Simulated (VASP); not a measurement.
# RaSe (F-43m) in VASP: settings compared

RaSe is run at these levels: PBEsol, LDA, PBE; tasks: single point.

All numbers are computed with VASP 6.6.1; they aren't measurements. Logs are shortened: lines on timing, memory, paths and dates and some standing lists are left out, and cuts for length are marked.

## (1) The cell of the first run

The structure is cubic, space group F-43m (No. 216). Conventional cell: a = 7.529 Å, b = 7.529 Å, c = 7.529 Å, α = 90.00°, β = 90.00°, γ = 90.00°. Ra (site symmetry -43m) has 4 Se at 3.26 Å within 4.3 Å. Se (site symmetry -43m) has 4 Ra at 3.26 Å within 4.3 Å.

## (2) Single point, PBEsol

File INCAR:

```
  ALGO = Normal
  EDIFF = 1E-6
  ENCUT = 500
  GGA = PS
  GGA_COMPAT = False
  ISIF = 2
  ISMEAR = 0
  LASPH = True
  LCHARG = False
  LREAL = False
  LWAVE = False
  NBANDS = 15
  NELM = 120
  PREC = Accurate
  SIGMA = 0.05
```

File KPOINTS:

```
k-points
0
Gamma
  8 8 8
```

File POSCAR:

```
RaSe
1.0
    0.0000000000      3.7645296017      3.7645296017
    3.7645296017      0.0000000000      3.7645296017
    3.7645296017      3.7645296017      0.0000000000
Ra Se
1 1
Direct
    0.0000000000      0.0000000000      0.0000000000
    0.2500000000      0.2500000000      0.2500000000
```

Potentials or basis: VASP PAW PBE potentials, release 64 (Ra_sv, Se).

On the command line:

```bash
> cat potpaw_PBE.64/Ra_sv/POTCAR potpaw_PBE.64/Se/POTCAR > POTCAR
> mpirun -np 1 vasp_std > vasp.out
```

OUTCAR:

```text
EDIFF = 1E-6
   ENCUT = 500
   GGA = PS
   ISIF = 2
   ISMEAR = 0
   LASPH = True
   LREAL = False
   NELM = 120
   PREC = Accurate

 ion  position               nearest neighbor table
   1  0.000  0.000  0.000-
   2  0.250  0.250  0.250-

  LATTYP: Found a face centered cubic cell.
 ALAT       =     7.5290592034

  Lattice vectors:

 A1 = (   0.0000000000,   3.7645296017,   3.7645296017)
 A2 = (   3.7645296017,   0.0000000000,   3.7645296017)
 A3 = (   3.7645296017,   3.7645296017,   0.0000000000)

Analysis of symmetry for initial positions (statically):
=====================================================================
 Subroutine PRICEL returns:
 Original cell was already a primitive cell.

 Routine SETGRP: Setting up the symmetry group for a
 face centered cubic supercell.

 Subroutine GETGRP returns: Found 24 space group operations
 (whereof 24 operations were pure point group operations)
 out of a pool of 48 trial point group operations.

The static configuration has the point symmetry T_d .

Analysis of symmetry for dynamics (positions and initial velocities):
=====================================================================
 Subroutine PRICEL returns:
 Original cell was already a primitive cell.

 Routine SETGRP: Setting up the symmetry group for a
 face centered cubic supercell.

 Subroutine GETGRP returns: Found 24 space group operations
 (whereof 24 operations were pure point group operations)
 out of a pool of 48 trial point group operations.

The dynamic configuration has the point symmetry T_d .

 Subroutine INISYM returns: Found 24 space group operations
 (whereof 24 operations are pure point group operations),
 and found     1 'primitive' translations

----------------------------------------------------------------------------------------

                                     Primitive cell

  volume of cell :     106.6994

  direct lattice vectors                    reciprocal lattice vectors
     0.000000000  3.764529602  3.764529602    -0.132818719  0.132818719  0.132818719
     3.764529602  0.000000000  3.764529602     0.132818719 -0.132818719  0.132818719
     3.764529602  3.764529602  0.000000000     0.132818719  0.132818719 -0.132818719

  length of vectors
     5.323848819  5.323848819  5.323848819     0.230048770  0.230048770  0.230048770

  position of ions in fractional coordinates (direct lattice)
     0.000000000  0.000000000  0.000000000
     0.250000000  0.250000000  0.250000000

  ion indices of the primitive-cell ions
   primitive index   ion index
                 1           1
                 2           2

----------------------------------------------------------------------------------------

 KPOINTS: k-points

Automatic generation of k-mesh.
 Grid dimensions read from file:
 generate k-points for:    8    8    8

 Generating k-lattice:

  Cartesian coordinates                     Fractional coordinates (reciprocal lattice)
    -0.016602340  0.016602340  0.016602340     0.125000000  0.000000000  0.000000000
     0.016602340 -0.016602340  0.016602340     0.000000000  0.125000000  0.000000000
     0.016602340  0.016602340 -0.016602340     0.000000000  0.000000000  0.125000000

  Length of vectors
     0.028756096  0.028756096  0.028756096

  Shift w.r.t. Gamma in fractional coordinates (k-lattice)
     0.000000000  0.000000000  0.000000000

 Subroutine IBZKPT returns following result:
 ===========================================

 Found     29 irreducible k-points:

 Following reciprocal coordinates:
            Coordinates               Weight
  0.000000  0.000000  0.000000      1.000000
  0.125000  0.000000  0.000000      8.000000
  0.250000  0.000000  0.000000      8.000000
  0.375000  0.000000  0.000000      8.000000
  0.500000  0.000000  0.000000      4.000000
  0.125000  0.125000  0.000000      6.000000
[... 16 lines left out ...]
  0.500000  0.250000  0.125000     48.000000
 -0.375000  0.250000  0.125000     24.000000
 [... further k-points ...]
   k-points           NKPTS =     29   k-points in BZ     NKDIM =     29   number of bands    NBANDS=     15
   number of dos      NEDOS =    301   number of ions     NIONS =      2
   total plane-waves  NPLWV =  64000
   dimension x,y,z NGX =    40 NGY =   40 NGZ =   40
   dimension x,y,z NGXF=    80 NGYF=   80 NGZF=   80
   ions per type =               1   1
   NGX,Y,Z   is equivalent  to a cutoff of  12.49, 12.49, 12.49 a.u.
   NGXF,Y,Z  is equivalent  to a cutoff of  24.98, 24.98, 24.98 a.u.
 SYSTEM =  unknown system
   PREC   = accura    normal or accurate (medium, high low for compatibility)
   ISTART =      0    job   : 0-new  1-cont  2-samecut
   ICHARG =      2    charge: 1-file 2-atom 10-const
   ISPIN  =      1    spin polarized calculation?
   LNONCOLLINEAR =      F non collinear calculations
   LSORBIT =      F    spin-orbit coupling
   LASPH  =      T    aspherical Exc in radial PAW
   ENCUT  =  500.0 eV  36.75 Ry    6.06 a.u.   9.71  9.71  9.71*2*pi/ulx,y,z
   NELM   =    120;   NELMIN=  2; NELMDL= -5     # of ELM steps
   EDIFF  = 0.1E-05   stopping-criterion for ELM
   LREAL  =      F    real-space projection
   EDIFFG = 0.1E-04   stopping-criterion for IOM
   NSW    =      0    number of steps for IOM
   IBRION =     -1    ionic relax: 0-MD 1-quasi-New 2-CG
   NFREE  =      0    steps in history (QN), initial steepest desc. (CG)
   ISIF   =      2    stress and relaxation
   ISYM   =      2    0-nonsym 1-usesym 2-fastsym
   POTIM  = 0.5000    time-step for ionic-motion
   TEBEG  =    0.0;   TEEND  =   0.0 temperature during run
   PSTRESS=    0.0 pullay stress
   NELECT =      16.0000    total number of electrons
   NUPDOWN=      -1.0000    fix difference up-down
   EMIN   =  10.00;   EMAX   =-10.00  energy-range for DOS
[... 5 lines left out ...]
     AMIX     =   0.40;   BMIX     =  1.00
     AMIX_MAG =   1.60;   BMIX_MAG =  1.00
  volume/ion in A,a.u.               =      53.35       360.02
  Fermi-wavevector in a.u.,A,eV,Ry     =   0.869749  1.643588 10.292317  0.756464
  Thomas-Fermi vector in A             =   1.988616
   LORBIT       =      0    0 simple, 1 ext, 2 COOP (PROOUT), +10 PAW based schemes
   GGA     = PS    functional components
   LHFCALC =     F    Hartree Fock is set to
   AEXX    =    0.0000 exact exchange contribution
   IVDW    =     0    specifies the selected vdW correction
   LEPSILON=     F    determine dielectric tensor
   LRPA    =     F    only Hartree local field effects (RPA)
 non-spin polarized calculation
 Gauss-broadening in eV      SIGMA  =   0.05
  energy-cutoff  :      500.00
  volume of cell :      106.70
 maximum number of plane-waves:      2733
   NGX = 19   NGY = 19   NGZ = 19

 number of electron      16.0000001 magnetization

 Free energy of the ion-electron system (eV)
  ---------------------------------------------------
  ext. energy  EPLUGINS =         0.00000000
  ---------------------------------------------------
  free energy    TOTEN  =        -8.66331424 eV

  energy without entropy =       -8.66331424  energy(sigma->0) =       -8.66331424

 E-fermi :   0.3429     XC(G=0):  -7.1374

 val. band max:        0.1018639762   @ k =  -0.2500   0.5000   0.2500
 cond. band min:       1.9749449733   @ k =   0.0000   0.0000   0.0000
 fundamental gap:      1.8730809971
 Fermi energy:         0.3428777308

 k-point     1 :       0.0000    0.0000    0.0000
  band No.  band energies     occupation
      1     -28.3606      2.00000
      2     -10.2745      2.00000
      3     -10.0840      2.00000
      4     -10.0840      2.00000
      5     -10.0840      2.00000
      6      -0.5205      2.00000
      7      -0.5205      2.00000
      8      -0.5205      2.00000
      9       1.9749      0.00000
     10       5.0424      0.00000
     11       5.0424      0.00000
     12       6.4782      0.00000
     13       6.4782      0.00000
     14       6.4782      0.00000
     15       9.1869      0.00000

 k-point     2 :       0.1250    0.0000    0.0000
  band No.  band energies     occupation
      1     -28.3599      2.00000
      2     -10.5534      2.00000
      3     -10.0895      2.00000
      4     -10.0895      2.00000
      5      -9.7978      2.00000
      6      -0.6087      2.00000
      7      -0.4834      2.00000
      8      -0.4834      2.00000
      9       2.3397      0.00000
     10       4.8805      0.00000
     11       4.8805      0.00000
     12       6.2890      0.00000
     13       6.8463      0.00000
     14       6.8463      0.00000
     15       8.1242      0.00000

 k-point     3 :       0.2500    0.0000    0.0000
  band No.  band energies     occupation
      1     -28.3582      2.00000
      2     -10.8465      2.00000
      3     -10.1027      2.00000
      4     -10.1027      2.00000
      5      -9.4897      2.00000
      6      -0.7001      2.00000
      7      -0.3966      2.00000
      8      -0.3966      2.00000
      9       3.1315      0.00000
     10       4.7496      0.00000
     11       4.7496      0.00000
     12       5.9394      0.00000
     13       6.7897      0.00000
     14       7.2350      0.00000
     15       7.2350      0.00000
[... 343 lines left out ...]
 k-point    23 :       0.5000    0.2500    0.1250
  band No.  band energies     occupation
      1     -28.3557      2.00000
      2     -11.1026      2.00000
      3     -10.1825      2.00000
      4     -10.1343      2.00000
      5      -9.1393      2.00000
      6      -0.7534      2.00000
      7      -0.2790      2.00000
      8      -0.1556      2.00000
      9       3.7677      0.00000
     10       4.3300      0.00000
     11       5.2515      0.00000
     12       5.4725      0.00000
     13       6.6801      0.00000
     14       7.2096      0.00000
     15       7.4715      0.00000

 k-point    24 :      -0.3750    0.2500    0.1250
  band No.  band energies     occupation
      1     -28.3551      2.00000
      2     -11.1478      2.00000
      3     -10.1946      2.00000
      4     -10.1415      2.00000
      5      -9.0796      2.00000
      6      -0.6721      2.00000
      7      -0.3129      2.00000
      8      -0.1142      2.00000
      9       3.6789      0.00000
     10       4.4254      0.00000
     11       5.2009      0.00000
     12       5.5445      0.00000
     13       6.5886      0.00000
     14       7.1108      0.00000
     15       7.9459      0.00000

 [... further k-points ...]

------------------------ aborting loop because EDIFF is reached ----------------------------------------

  FORCE on cell =-STRESS in cart. coord.  units (eV):
  Direction    XX          YY          ZZ          XY          YZ          ZX
  --------------------------------------------------------------------------------------
  -------------------------------------------------------------------------------------
  Total       -0.6546792     -0.6546792     -0.6546792     -0.0000000      0.0000000      0.0000000
  in kB       -9.8305309     -9.8305309     -9.8305309     -0.0000000      0.0000000      0.0000000
  external PRESSURE =      -9.8305309 kB  Pullay stress =       0.0000000 kB

 VOLUME and BASIS-vectors are now :
 -----------------------------------------------------------------------------
  energy-cutoff  :      500.00
  volume of cell :      106.70
      direct lattice vectors                 reciprocal lattice vectors
     0.000000000  3.764529602  3.764529602    -0.132818719  0.132818719  0.132818719
     3.764529602  0.000000000  3.764529602     0.132818719 -0.132818719  0.132818719
     3.764529602  3.764529602  0.000000000     0.132818719  0.132818719 -0.132818719

 POSITION                                       TOTAL-FORCE (eV/Angst)
 -----------------------------------------------------------------------------------
      0.00000      0.00000      0.00000        -0.000000     -0.000000     -0.000000
      1.88226      1.88226      1.88226         0.000000      0.000000      0.000000
 -----------------------------------------------------------------------------------
    total drift:                                0.000000      0.000000      0.000000

  FREE ENERGIE OF THE ION-ELECTRON SYSTEM (eV)
  ---------------------------------------------------
  free  energy   TOTEN  =        -8.6633142434 eV

  energy  without entropy=       -8.6633142434  energy(sigma->0) =       -8.66331424
```

It took 2.7 min on 1 thread of Intel Xeon 8259CL, shared host; peak memory 0.28 GiB.

Results:

| Item | Value |
| --- | --- |
| Free energy | -8.6633 eV |
| Pressure | -1.0 GPa |
| Band gap on the k mesh | 1.87 eV (least direct gap 2.50 eV) |

Caveat: the PAW data sets were made with another functional, which shifts forces and pressure a little; spin-orbit coupling is left out, which moves the levels of the heavy elements. A k mesh can miss the band edges.

## (3) Single point, LDA

File INCAR:

```
PREC = Accurate
ENCUT = 500
EDIFF = 1E-6
ISMEAR = 0
SIGMA = 0.05
LREAL = False
LASPH = True
NELM = 120
ALGO = Normal
ISIF = 2
LWAVE = False
LCHARG = False
NBANDS = 15
GGA_COMPAT = False
```

File KPOINTS:

```
regular mesh
0
Gamma
  8 8 8
```

POSCAR is that of step 2.

Potentials or basis: VASP PAW LDA potentials, release 64 (Ra_sv, Se).

On the command line:

```bash
> cat potpaw_LDA.64/Ra_sv/POTCAR potpaw_LDA.64/Se/POTCAR > POTCAR
> mpirun -np 1 vasp_std > vasp.out
```

Wall time 1.8 min (1 thread of Intel Xeon 8259CL, shared host); peak memory 0.23 GiB.

Results (log left out):

- Free energy: -9.0186 eV
- Pressure: -1.7 GPa
- Band gap on the k mesh: 1.71 eV (least direct gap 2.34 eV)

Levels at points of the mesh, in eV from the valence-band top:
```csv
k point,band 4,band 5,band 6,band 7,band 8,band 9,band 10,band 11,band 12,band 13
"(0.00, 0.00, 0.00)",-10.17,-10.17,-0.63,-0.63,-0.63,1.71,4.85,4.85,6.26,6.26
"(0.50, 0.00, 0.00)",-10.21,-9.33,-0.75,-0.39,-0.39,3.88,4.31,4.89,4.89,6.05
"(0.50, 0.50, 0.00)",-10.27,-9.12,-1.21,-0.01,-0.01,3.08,4.07,5.98,5.98,6.16
```

Caveat: spin-orbit coupling is left out, which moves the levels of the heavy elements. A k mesh can miss the band edges.

## (4) Single point, PBE (54.80 Å³/atom)

This run uses another cell than the first one, of 54.80 Å³/atom.

File INCAR:

```
SYSTEM = RaSe
PREC     = Accurate       ! precision mode
ENCUT    = 500            ! plane-wave cutoff, eV
EDIFF    = 1E-6           ! SCF threshold, eV
ISMEAR   = 0              ! smearing method
SIGMA    = 0.05           ! smearing width, eV
LREAL    = .False.        ! projectors in reciprocal space
LASPH    = .True.         ! aspherical terms in the spheres
NELM     = 120            ! most SCF steps
ALGO     = Normal         ! electronic algorithm
ISIF     = 2              ! what is computed and relaxed
LWAVE    = .False.        ! write WAVECAR
LCHARG   = .True.         ! write CHGCAR
GGA      = PE             ! functional
LELF     = .True.         ! ELF
LVHAR    = .True.       
NBANDS   = 15             ! bands
GGA_COMPAT= .False.
```

File KPOINTS:

```
regular mesh
0
Gamma
  8 8 8
  0 0 0
```

File POSCAR:

```
RaSe
1.0
    0.0000000000      3.7983681182      3.7983681182
    3.7983681182      0.0000000000      3.7983681182
    3.7983681182      3.7983681182      0.0000000000
Ra Se
1 1
Direct
    0.0000000000      0.0000000000      0.0000000000
    0.2500000000      0.2500000000      0.2500000000
```

Potentials or basis: VASP PAW PBE potentials, release 64 (Ra_sv, Se).

On the command line:

```bash
> cat potpaw_PBE.64/Ra_sv/POTCAR potpaw_PBE.64/Se/POTCAR > POTCAR
> mpirun -np 1 vasp_std > vasp.out
```

Run time: 2.3 min. Hardware: 1 thread of Intel Xeon 8259CL, shared host; peak memory 0.28 GiB.

Results (log left out):

* Free energy: -8.2225 eV
* Pressure: -0.6 GPa
* Band gap on the k mesh: 1.95 eV (least direct gap 2.53 eV)

Levels at points of the mesh, in eV from the valence-band top:
| k point | band 6 | band 7 | band 8 | band 9 | band 10 | band 11 |
| --- | --- | --- | --- | --- | --- | --- |
| (0.00, 0.00, 0.00) | -0.57 | -0.57 | -0.57 | 1.95 | 4.95 | 4.95 |
| (0.50, 0.00, 0.00) | -0.69 | -0.35 | -0.35 | 4.07 | 4.48 | 5.01 |
| (0.50, 0.50, 0.00) | -1.11 | -0.01 | -0.01 | 3.30 | 4.22 | 6.05 |

Caveat: spin-orbit coupling is left out, which moves the levels of the heavy elements. A k mesh can miss the band edges.

(Continued in part 2 of 2.)
